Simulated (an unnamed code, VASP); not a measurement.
# One calculation of TiSnTe3, two programs

```
CELL_PARAMETERS angstrom
3.55364 2.05170 3.54881
-3.55364 2.05170 3.54881
0.00000 -4.10339 3.54881
ATOMIC_POSITIONS crystal
Ti 0.50000 0.50000 0.50000
Sn 0.00000 0.00000 0.00000
Te 0.50000 0.50000 0.00000
Te 0.00000 0.50000 0.50000
Te 0.50000 0.00000 0.50000
```

Alike in both runs: functional PBE; k mesh 3 × 3 × 3; occupations gaussian, width 0.1 eV; no spin polarisation.

The unnamed code relaxed the structure, and its values are those at the end. VASP's run is a single point on that final structure, the one shown.

```csv
,VASP,unnamed code
version,VASP 6.6.1,unnamed code
potentials or method,"VASP PAW PBE potentials, release 64 (Ti_sv, Sn_d, Te)","scalar-relativistic, plane waves, PAW"
plane-wave cutoff (eV),500,420
valence electrons in the cell,44,74
```

```tsv
	VASP	unnamed code	unnamed code less VASP
gap on the k mesh at the Fermi level (eV)	none	none	-
pressure (GPa)	0.0	0.0	+0.06
```

A gap of «none» marks a metal or a gap that the smearing closes. VASP's potentials hold 44 valence electrons a cell and the unnamed code's 74, so a difference there can come from the potentials and not from the codes.

The k mesh is coarse, so the values compare programs but aren't converged. Neither program's run includes spin-orbit coupling.

How long it took:

- unnamed code: 18 s of wall time on 1 thread of an Arm Neoverse V2, started by `dft run input.yaml --threads 1 --pin off --max-ram 2560MiB --backend cpu --events-out ev --progress --plain --runs-dir out`.

Each run was timed once on a shared host, so it is rough. The unnamed code's time covers its whole relaxation, of 6 steps. The unnamed code was a development build. These times show the scale of the cost.
